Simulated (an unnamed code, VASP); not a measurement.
**C3N4: VASP beside the unnamed code**

```
C N
1.0
     3.37324    0.00000    0.00000
    -1.68662    2.92131    0.00000
     0.00000    0.00000    8.29323
C N
3 4
Direct
  0.50000 0.00000 0.00000
  0.00000 0.50000 0.00000
  0.50000 0.50000 0.00000
  0.00000 0.00000 0.42688
  0.00000 0.00000 0.57312
  0.33333 0.66667 0.50000
  0.66667 0.33333 0.50000
```

Change from the starting cell: species swapped into the Hf4Al3 type (P6/mmm, No. 191).

Alike in both runs: task relaxation of cell and atoms; functional PBE; k mesh 12 × 12 × 6; occupations gaussian, width 0.1 eV; no spin polarisation.

|  | VASP | unnamed code |
| --- | --- | --- |
| version | VASP 6.6.1 | unnamed code |
| potentials or method | VASP PAW PBE potentials, release 64 (C, N) | scalar-relativistic, plane waves, PAW |
| plane-wave cutoff (eV) | 600 | 420 |
| valence electrons in the cell | 32 | 32 |

|  | VASP | unnamed code | unnamed code less VASP |
| --- | --- | --- | --- |
| gap on the k mesh at the Fermi level, each at its own relaxed structure (eV) | none | none | - |
| relaxed volume (Å³/atom) | 11.12 | 11.80 | +0.679 |
| relaxed length of the cell vector where the two differ most in proportion (Å) | 7.952 | 8.426 | +0.4733 |

A gap of «none» marks a metal or a gap that the smearing closes. One of these differences is far larger than is usual between the two programs; its cause wasn't traced.

Noted on VASP's run: the standard files for N, O and F lose accuracy on very short bonds.

Time and hardware:

|  | VASP | unnamed code |
| --- | --- | --- |
| wall time | not given | 84 s |
| run on | 1 core | 1 thread |
| processor | AMD EPYC 9R45 (Zen 5) | Arm Neoverse V2 |
| launch command | `mpirun -np 1 vasp_std > vasp.out` | `dft run input.yaml --threads 1 --pin off --max-ram 2048MiB --backend cpu --events-out ev --progress --plain --runs-dir out` |

Each time is that of a single run on a host shared with other jobs, which can slow it. The unnamed code's time covers its whole relaxation, of 12 steps. The unnamed code was a development build. These times show the scale of the cost.
